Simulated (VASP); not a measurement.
# TaSi3: single point with PBE

System: TaSi3.

```xyz
16
Lattice="6.4981 0.1503 0.2007 0.1503 6.7111 -0.0847 0.2007 -0.0847 6.3764" Properties=species:S:1:pos:R:3 pbc="T T T"
Si    3.2374    4.5334    2.8691
Si    2.3394    1.8128    3.6966
Si    5.9159    5.0625    3.7940
Si    2.4661    0.4300    1.6792
Si    6.3687    1.5254    0.4030
Si    3.2423    2.0271    6.3219
Si    4.6190   -0.1175    0.6469
Si    0.9881   -0.1810    4.6890
Si    5.7883    4.4920    7.4603
Si    1.4040    5.4508    1.1094
Si    4.2654    3.8658    5.2376
Si    6.1963    1.5694    4.0392
Ta    1.0936    3.2023    2.0464
Ta    4.4219    2.3747    2.3215
Ta    1.6238    3.9804    5.1166
Ta    3.7917    6.4684    4.5389
```

```json
{"Program": "VASP 6.6.1", "Task": "single point", "Functional": "PBE", "Potentials or basis": "VASP PAW PBE potentials, release 64 (Si, Ta_pv)", "Cutoff": "400 eV", "k mesh": "1 × 1 × 1, shifted", "Occupations": "fermi-dirac, width 0.1043 eV", "Spin": "no spin polarisation", "Dipole correction": "no", "Further INCAR settings": "ALGO = Normal; EDIFF = 1e-06; NBANDS = 60; ISYM = 0"}
```

```json
{"Pressure": "-4.1 GPa", "Largest force": "2.987 eV/Å"}
```

Forces on the atoms (eV/Å):
```
Si  -0.776  0.271  0.045
Si  -0.425 -0.304  1.228
Si   0.953 -0.406 -0.068
Si   1.405  2.501  0.834
Si   0.425  0.496  0.183
Si  -0.479  0.118 -0.041
Si  -0.385  1.435 -0.511
Si   0.610 -1.297  0.885
Si   0.380 -1.414  0.185
Si  -0.836 -1.528 -1.914
Si   0.560  0.277 -0.408
Si  -0.405  0.941 -0.057
Ta  -0.534 -1.158 -0.337
Ta   0.902 -1.051 -1.051
Ta  -1.481  0.372  0.214
Ta   0.087  0.747  0.815
```

Stress tensor (GPa, compression positive):
```
-2.73  1.41  4.27
 1.41  0.22 -3.29
 4.27 -3.29 -9.78
```

Levels at points of the mesh, in eV from the Fermi level:
| k point | band 42 | band 43 | band 44 | band 45 | band 46 | band 47 | band 48 | band 49 | band 50 | band 51 |
| --- | --- | --- | --- | --- | --- | --- | --- | --- | --- | --- |
| (0.25, 0.25, 0.25) | -1.12 | -0.89 | -0.54 | -0.42 | -0.14 | 0.13 | 0.54 | 0.68 | 1.01 | 1.25 |

It took 28 s on 1 thread of Intel(R) Xeon(R) Processor (Emerald Rapids) (shared host), peak memory 0.26 GiB.

Caveat: the k points lie up to 0.99 Å⁻¹ apart, too coarse for converged energies, forces and pressures; the atoms stand as in a frame of molecular dynamics; spin-orbit coupling is left out, which moves the levels of the heavy elements.
